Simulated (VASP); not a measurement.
# Ga48HN48 (a cell with a defect) in VASP: single point with PBEsol

Aim: the single point of Ga48HN48 (a cell with a defect) with PBEsol.

Program: VASP 6.6.1. These are calculated values, not measurements. Logs are shortened: lines on timing, memory, paths and dates and some standing lists are left out, and cuts for length are marked.

## (1) The cell of the first run

The cell holds a defect, 97 atoms: a = 9.548 Å, b = 11.025 Å, c = 10.371 Å, α = 90.00°, β = 90.00°, γ = 90.00°.

## (2) Single point, PBEsol

INCAR

```
SYSTEM = Ga48HN48
PREC = Accurate
ENCUT = 520
EDIFF = 1E-6
ISMEAR = -1
SIGMA = 0.05
LREAL = Auto
LASPH = .TRUE.
NELM = 120
ALGO = Normal
ISIF = 2
LWAVE = .FALSE.
LCHARG = .FALSE.
GGA = PS
NELECT = 864.0
NBANDS = 486
GGA_COMPAT = .FALSE.
```

KPOINTS

```
regular mesh
0
G
  1 1 1
  0 0 0
```

POSCAR

```
Ga48HN48
1.0
    9.5482380000      0.0000000000      0.0000000000
    0.0000000000     11.0253550000      0.0000000000
    0.0000000000      0.0000000000     10.3712360000
Ga N H
48 48 1
Direct
    0.1659450000      0.0834210000      0.2487330000
    0.1655030000      0.0842680000      0.7490860000
    0.0003420000      0.3327980000      0.2466460000
    0.0036510000      0.3313900000      0.7508880000
    0.4984470000      0.0829760000      0.2493980000
    0.4965950000      0.0812580000      0.7494280000
    0.3323580000      0.3332360000      0.2490130000
    0.3311460000      0.3336350000      0.7490100000
    0.1666510000      0.5836700000      0.2494020000
    0.1677630000      0.5848430000      0.7500280000
    0.9995970000      0.8341910000      0.2495880000
    0.0008470000      0.8361710000      0.7496980000
    0.8324900000      0.0830710000      0.2491490000
    0.8314570000      0.0820700000      0.7498080000
    0.6648300000      0.3327170000      0.2478010000
    0.6563740000      0.3231850000      0.7563580000
    0.4994080000      0.5836210000      0.2498910000
    0.4995500000      0.5839110000      0.7508140000
    0.3325700000      0.8334930000      0.2492500000
    0.3323170000      0.8334630000      0.7495270000
    0.8330100000      0.5845630000      0.2480450000
    0.8393290000      0.5961020000      0.7574370000
    0.6658710000      0.8339200000      0.2495580000
    0.6653870000      0.8341410000      0.7493900000
    0.9994480000      0.1654360000      0.4978790000
    0.9981170000      0.1663010000      0.9988440000
    0.3325410000      0.1664520000      0.4987720000
    0.3319230000      0.1670070000      0.9992610000
    0.1673310000      0.4172650000      0.4978390000
    0.1657010000      0.4178140000      0.9990330000
    0.0004830000      0.6671670000      0.4984370000
    0.0015160000      0.6684090000      0.0016330000
    0.6657090000      0.1658090000      0.4983450000
    0.6649950000      0.1647380000      0.0011730000
    0.4995120000      0.4163020000      0.4984120000
    0.4973280000      0.4174170000      0.0004800000
    0.3335740000      0.6668940000      0.4991690000
    0.3329530000      0.6674150000      0.9999520000
    0.1665120000      0.9166890000      0.4987390000
    0.1660660000      0.9174740000      0.9994360000
    0.8365550000      0.4145580000      0.4857590000
    0.8311350000      0.4173950000      0.0002700000
    0.6669380000      0.6671540000      0.4986170000
    0.6648120000      0.6679780000      0.0009220000
    0.4992100000      0.9163980000      0.4988930000
    0.4987760000      0.9167140000      0.9995920000
    0.8329740000      0.9164920000      0.4991430000
    0.8324730000      0.9165300000      0.9996650000
    0.9990030000      0.1665600000      0.1865760000
    0.9963810000      0.1686170000      0.6867000000
    0.3324240000      0.1669470000      0.1873270000
    0.3317910000      0.1674640000      0.6871820000
    0.1660770000      0.4170240000      0.1867630000
    0.1630820000      0.4180060000      0.6866470000
    0.0002290000      0.6673150000      0.1886230000
    0.0029280000      0.6691290000      0.6871860000
    0.6655500000      0.1660410000      0.1882800000
    0.6644450000      0.1634460000      0.6870430000
    0.4988080000      0.4169800000      0.1879910000
    0.5000110000      0.4162540000      0.6880340000
    0.3330570000      0.6667490000      0.1879040000
    0.3339920000      0.6666010000      0.6875820000
    0.1661520000      0.9169930000      0.1874320000
    0.1665450000      0.9182840000      0.6871590000
    0.8324810000      0.4168170000      0.1880940000
    0.8192810000      0.4228020000      0.6825370000
    0.6658850000      0.6670650000      0.1883560000
    0.6683300000      0.6655960000      0.6882440000
    0.4992470000      0.9166480000      0.1876250000
    0.4988120000      0.9157370000      0.6871500000
    0.8326860000      0.9166760000      0.1876600000
    0.8328560000      0.9163690000      0.6875080000
    0.1659760000      0.0832340000      0.4371820000
    0.1649390000      0.0842730000      0.9369320000
    0.0024760000      0.3318170000      0.4355880000
    0.9968280000      0.3346350000      0.9359580000
    0.4988930000      0.0831000000      0.4376040000
    0.4982060000      0.0833940000      0.9374020000
    0.3331080000      0.3333010000      0.4375770000
    0.3314810000      0.3338500000      0.9368780000
    0.1667120000      0.5834240000      0.4376760000
    0.1660990000      0.5839690000      0.9376430000
    0.9995320000      0.8335420000      0.4377350000
    0.9993080000      0.8339330000      0.9376010000
    0.8325160000      0.0831810000      0.4374730000
    0.8316780000      0.0833170000      0.9374580000
    0.6662380000      0.3326460000      0.4366870000
    0.6646330000      0.3325030000      0.9405040000
    0.5002800000      0.5831030000      0.4384140000
    0.4994510000      0.5835520000      0.9382670000
    0.3327230000      0.8331230000      0.4375000000
    0.3321440000      0.8336360000      0.9375140000
    0.8337920000      0.5833190000      0.4369690000
    0.8334530000      0.5846850000      0.9411210000
    0.6662390000      0.8333070000      0.4379070000
    0.6656160000      0.8335650000      0.9374260000
    0.7295210000      0.4711780000      0.6550990000
```

Potentials or basis: VASP PAW PBE potentials, release 64 (Ga_d, N, H).

The run is started by

```sh
$ cat potpaw_PBE.64/Ga_d/POTCAR potpaw_PBE.64/N/POTCAR potpaw_PBE.64/H/POTCAR > POTCAR
$ mpirun -np 1 vasp_gam > vasp.out
```

OUTCAR:

```text
SYSTEM = Ga48HN48
   PREC = Accurate
   ENCUT = 520
   EDIFF = 1E-6
   ISMEAR = -1
   LREAL = Auto
   LASPH = .TRUE.
   NELM = 120
   ISIF = 2
   GGA = PS
   NELECT = 864.0

 ion  position               nearest neighbor table
   1  0.166  0.083  0.249-  63 1.94  51 1.94  49 1.95  73 1.95
   2  0.166  0.084  0.749-  64 1.94  52 1.94  74 1.95  50 1.97
   3  0.000  0.333  0.247-  49 1.94  53 1.94  65 1.95  75 1.96
   4  0.004  0.331  0.751-  50 1.92  54 1.92  76 1.92  66 2.15
   5  0.498  0.083  0.249-  69 1.94  51 1.95  57 1.95  77 1.95
   6  0.497  0.081  0.749-  70 1.94  52 1.95  78 1.95  58 1.95
[... 57 lines left out ...]
  64  0.167  0.918  0.687-  12 1.93   2 1.94  20 1.95  39 1.95
  65  0.832  0.417  0.188-  42 1.95   3 1.95  15 1.95  21 1.95
  66  0.819  0.423  0.683-  97 1.05  41 2.05  16 2.05  22 2.07   4 2.15
  67  0.666  0.667  0.188-  21 1.94  44 1.94  17 1.94  23 1.95
  68  0.668  0.666  0.688-  22 1.94  18 1.96  24 1.96  43 1.97
  69  0.499  0.917  0.188-   5 1.94  23 1.94  19 1.94  46 1.95
  70  0.499  0.916  0.687-   6 1.94  24 1.94  20 1.94  45 1.95
  71  0.833  0.917  0.188-  13 1.94  11 1.94  23 1.94  48 1.95
  72  0.833  0.916  0.688-  14 1.94  12 1.94  24 1.95  47 1.95
[... 22 lines left out ...]
  95  0.666  0.833  0.438-  43 1.94  47 1.94  45 1.94  23 1.95
  96  0.666  0.834  0.937-  44 1.94  48 1.95  46 1.95  24 1.95
  97  0.730  0.471  0.655-  66 1.05

  LATTYP: Found a simple orthorhombic cell.
 ALAT       =     9.5482380000
 B/A-ratio  =     1.0861937040
 C/A-ratio  =     1.1547004798

  Lattice vectors:

 A1 = (  -9.5482380000,   0.0000000000,   0.0000000000)
 A2 = (   0.0000000000,   0.0000000000,  10.3712360000)
 A3 = (   0.0000000000,  11.0253550000,   0.0000000000)

Analysis of symmetry for initial positions (statically):
=====================================================================
 Subroutine PRICEL returns:
 Original cell was already a primitive cell.

 Routine SETGRP: Setting up the symmetry group for a
 simple orthorhombic supercell.

 Subroutine GETGRP returns: Found  1 space group operations
 (whereof  1 operations were pure point group operations)
 out of a pool of  8 trial point group operations.

The static configuration has the point symmetry C_1 .

Analysis of symmetry for dynamics (positions and initial velocities):
=====================================================================
 Subroutine PRICEL returns:
 Original cell was already a primitive cell.

 Routine SETGRP: Setting up the symmetry group for a
 simple orthorhombic supercell.

 Subroutine GETGRP returns: Found  1 space group operations
 (whereof  1 operations were pure point group operations)
 out of a pool of  8 trial point group operations.

The dynamic configuration has the point symmetry C_1 .

 Subroutine INISYM returns: Found  1 space group operations
 (whereof  1 operations are pure point group operations),
 and found     1 'primitive' translations

----------------------------------------------------------------------------------------

                                     Primitive cell

  volume of cell :    1091.8082

  direct lattice vectors                    reciprocal lattice vectors
[... 235 lines left out ...]
   k-points           NKPTS =      1   k-points in BZ     NKDIM =      1   number of bands    NBANDS=    486
   number of dos      NEDOS =    301   number of ions     NIONS =     97
   total plane-waves  NPLWV = 483840
   dimension x,y,z NGX =    72 NGY =   84 NGZ =   80
   dimension x,y,z NGXF=   144 NGYF=  168 NGZF=  160
   ions per type =              48  48   1
   NGX,Y,Z   is equivalent  to a cutoff of  12.54, 12.67, 12.82 a.u.
   NGXF,Y,Z  is equivalent  to a cutoff of  25.07, 25.33, 25.65 a.u.
 SYSTEM =  Ga48HN48
   PREC   = accura    normal or accurate (medium, high low for compatibility)
   ISTART =      0    job   : 0-new  1-cont  2-samecut
   ICHARG =      2    charge: 1-file 2-atom 10-const
   ISPIN  =      1    spin polarized calculation?
   LNONCOLLINEAR =      F non collinear calculations
   LSORBIT =      F    spin-orbit coupling
   LASPH  =      T    aspherical Exc in radial PAW
   ENCUT  =  520.0 eV  38.22 Ry    6.18 a.u.  17.75 20.50 19.28*2*pi/ulx,y,z
   NELM   =    120;   NELMIN=  2; NELMDL= -5     # of ELM steps
   EDIFF  = 0.1E-05   stopping-criterion for ELM
   LREAL  =      T    real-space projection
   EDIFFG = 0.1E-04   stopping-criterion for IOM
   NSW    =      0    number of steps for IOM
   IBRION =     -1    ionic relax: 0-MD 1-quasi-New 2-CG
   NFREE  =      0    steps in history (QN), initial steepest desc. (CG)
   ISIF   =      2    stress and relaxation
   ISYM   =      2    0-nonsym 1-usesym 2-fastsym
   POTIM  = 0.5000    time-step for ionic-motion
   TEBEG  =    0.0;   TEEND  =   0.0 temperature during run
   PSTRESS=    0.0 pullay stress
   NELECT =     864.0000    total number of electrons
   NUPDOWN=      -1.0000    fix difference up-down
   EMIN   =  10.00;   EMAX   =-10.00  energy-range for DOS
   EFERMI =   0.00;   METHOD = LEGACY
   ISMEAR =    -1;   SIGMA  =   0.05  broadening in eV -4-tet -1-fermi 0-gaus
   EFERMI_NEDOS =   21; number of points for ismear=-14 and -15
   IALGO  =     38    algorithm
   IMIX   =      4    mixing-type and parameters
     AMIX     =   0.40;   BMIX     =  1.00
     AMIX_MAG =   1.60;   BMIX_MAG =  1.00
  volume/ion in A,a.u.               =      11.26        75.96
  Fermi-wavevector in a.u.,A,eV,Ry     =   1.514249  2.861516 31.197480  2.292950
  Thomas-Fermi vector in A             =   2.623932
   LORBIT       =      0    0 simple, 1 ext, 2 COOP (PROOUT), +10 PAW based schemes
   GGA     = PS    functional components
   LHFCALC =     F    Hartree Fock is set to
   AEXX    =    0.0000 exact exchange contribution
   IVDW    =     0    specifies the selected vdW correction
   LEPSILON=     F    determine dielectric tensor
   LRPA    =     F    only Hartree local field effects (RPA)
 non-spin polarized calculation
  energy-cutoff  :      520.00
  volume of cell :     1091.81
 maximum number of plane-waves:     14701
 NGX is ok and might be reduce to    70
   NGX = 35   NGY = 41   NGZ = 39

 number of electron     863.9999740 magnetization

 Free energy of the ion-electron system (eV)
  ---------------------------------------------------
  ext. energy  EPLUGINS =         0.00000000
  ---------------------------------------------------
  free energy    TOTEN  =      -636.30577781 eV

  energy without entropy =     -636.30577776  energy(sigma->0) =     -636.30577779

 E-fermi :   6.2260     XC(G=0): -11.9199

 val. band max:        5.2848231666   @ k =   0.0000   0.0000   0.0000
 cond. band min:       7.1338293367   @ k =   0.0000   0.0000   0.0000
 fundamental gap:      1.8490061702
 Fermi energy:         6.2260148763

 k-point     1 :       0.0000    0.0000    0.0000
  band No.  band energies     occupation
      1     -11.3839      2.00000
      2     -10.6827      2.00000
      3     -10.2607      2.00000
      4     -10.2195      2.00000
      5     -10.1896      2.00000
      6     -10.1710      2.00000
[... 436 lines left out ...]
    443      10.0608      0.00000
    444      10.0733      0.00000
 [bands above 444 left out]

------------------------ aborting loop because EDIFF is reached ----------------------------------------

  FORCE on cell =-STRESS in cart. coord.  units (eV):
  Direction    XX          YY          ZZ          XY          YZ          ZX
  --------------------------------------------------------------------------------------
  -------------------------------------------------------------------------------------
  Total       -4.2858707    -13.1392174    -11.0607122      1.8840887      0.7113494     -1.2988202
  in kB       -6.2893145    -19.2811861    -16.2310771      2.7648119      1.0438719     -1.9059578
  external PRESSURE =     -13.9338593 kB  Pullay stress =       0.0000000 kB

 VOLUME and BASIS-vectors are now :
 -----------------------------------------------------------------------------
  energy-cutoff  :      520.00
  volume of cell :     1091.81
      direct lattice vectors                 reciprocal lattice vectors
     9.548238000  0.000000000  0.000000000     0.104731365  0.000000000  0.000000000
     0.000000000 11.025355000  0.000000000     0.000000000  0.090700027  0.000000000
     0.000000000  0.000000000 10.371236000     0.000000000  0.000000000  0.096420523

 POSITION                                       TOTAL-FORCE (eV/Angst)
 -----------------------------------------------------------------------------------
      1.58448      0.91975      2.57967         0.009143     -0.024114      0.007586
      1.58026      0.92908      7.76895         0.010813     -0.018087      0.008933
      0.00327      3.66922      2.55802         0.006841     -0.019293      0.002858
      0.03486      3.65369      7.78764         0.045638     -0.074575      0.025902
      4.75929      0.91484      2.58657         0.007302     -0.018594      0.005437
      4.74161      0.89590      7.77249         0.012633     -0.025404     -0.001073
[... 89 lines left out ...]
      6.35546      9.19035      9.72227         0.010263      0.011848     -0.004092
      6.96564      5.19490      6.79419         0.108616     -0.027580      0.014190
 -----------------------------------------------------------------------------------
    total drift:                                0.003484      0.012774      0.067647

  FREE ENERGIE OF THE ION-ELECTRON SYSTEM (eV)
  ---------------------------------------------------
  free  energy   TOTEN  =      -636.3057778116 eV

  energy  without entropy=     -636.3057777603  energy(sigma->0) =     -636.30577779
```

It took 20 min on 1 thread of Intel Xeon Platinum 8488C (Sapphire Rapids), shared host; peak memory 1 GiB.

What came out:

| Quantity | Value |
| --- | --- |
| Free energy | -636.3058 eV |
| Largest force | 0.159 eV/Å |

Forces in eV/Å, atoms in the order of the input:
```
Ga   0.009 -0.024  0.008
Ga   0.011 -0.018  0.009
Ga   0.007 -0.019  0.003
Ga   0.046 -0.075  0.026
Ga   0.007 -0.019  0.005
Ga   0.013 -0.025 -0.001
Ga   0.010 -0.023  0.008
Ga   0.039 -0.016 -0.002
Ga   0.004 -0.019  0.005
Ga   0.018 -0.027 -0.002
Ga   0.008 -0.019  0.007
Ga   0.012 -0.023 -0.004
Ga   0.004 -0.019  0.004
Ga   0.004 -0.025 -0.004
Ga   0.004 -0.022  0.004
Ga  -0.038 -0.043  0.025
Ga   0.001 -0.020  0.005
Ga   0.003 -0.031  0.008
Ga   0.005 -0.021  0.006
Ga   0.010 -0.025  0.002
Ga   0.005 -0.016  0.009
Ga   0.007  0.009  0.004
Ga   0.006 -0.018  0.005
Ga   0.007 -0.003  0.004
Ga  -0.007  0.019 -0.005
Ga  -0.007  0.009  0.012
Ga  -0.012  0.019 -0.001
Ga  -0.015  0.018  0.005
Ga  -0.011  0.008 -0.006
Ga  -0.004  0.015  0.010
Ga  -0.007  0.025 -0.006
Ga  -0.013  0.013  0.013
Ga  -0.021  0.008 -0.004
Ga  -0.007  0.019  0.012
Ga  -0.017  0.013  0.002
Ga  -0.001  0.013  0.004
Ga  -0.010  0.018  0.003
Ga  -0.019  0.018  0.006
Ga  -0.009  0.020 -0.002
Ga  -0.014  0.014  0.005
Ga  -0.019  0.016 -0.027
Ga  -0.005  0.005  0.014
Ga  -0.015  0.019 -0.008
Ga  -0.007  0.007  0.006
Ga  -0.015  0.018  0.000
Ga  -0.015  0.020  0.004
Ga  -0.011  0.019  0.000
Ga  -0.006  0.019  0.006
N   -0.007  0.001 -0.011
N   -0.007  0.016  0.000
N   -0.008 -0.003 -0.007
N   -0.010 -0.008  0.000
N   -0.016 -0.013 -0.012
N   -0.056 -0.012  0.011
N   -0.001 -0.001 -0.012
N   -0.031 -0.008  0.006
N   -0.004 -0.021 -0.008
N    0.000 -0.004  0.007
N   -0.008 -0.004 -0.007
N   -0.041 -0.046  0.032
N   -0.003 -0.008 -0.006
N    0.005 -0.002 -0.003
N   -0.007 -0.004 -0.004
N   -0.031 -0.003 -0.003
N   -0.003 -0.007 -0.005
N   -0.063  0.115 -0.089
N   -0.004 -0.004 -0.010
N    0.011 -0.016 -0.008
N   -0.004 -0.009 -0.004
N   -0.016 -0.002  0.000
N   -0.008 -0.010 -0.005
N   -0.011 -0.007 -0.003
N    0.009  0.009 -0.001
N    0.012  0.013 -0.005
N   -0.009  0.012  0.009
N   -0.006  0.021 -0.019
N    0.016  0.012 -0.001
N    0.015  0.007 -0.004
N    0.024  0.012 -0.002
N    0.005  0.018 -0.001
N    0.006  0.012  0.000
N    0.011  0.013 -0.004
N    0.009  0.007  0.000
N    0.011  0.014  0.001
N    0.015  0.009  0.001
N    0.009  0.008 -0.004
N    0.039  0.013 -0.001
N    0.012  0.003  0.000
N    0.014  0.014  0.001
N    0.021  0.011 -0.007
N    0.013  0.009 -0.001
N    0.013  0.010  0.000
N    0.009 -0.001 -0.005
N    0.006  0.016 -0.008
N    0.016  0.006  0.002
N    0.010  0.012 -0.004
H    0.109 -0.028  0.014
```

Caveat: the k points lie up to 0.66 Å⁻¹ apart; the cell carries a net charge on a neutralising background, which shifts energy and pressure; the cell is charged against a uniform background, so pressure and absolute levels hang on convention; the PAW data sets were made with another functional, which shifts forces and pressure a little.
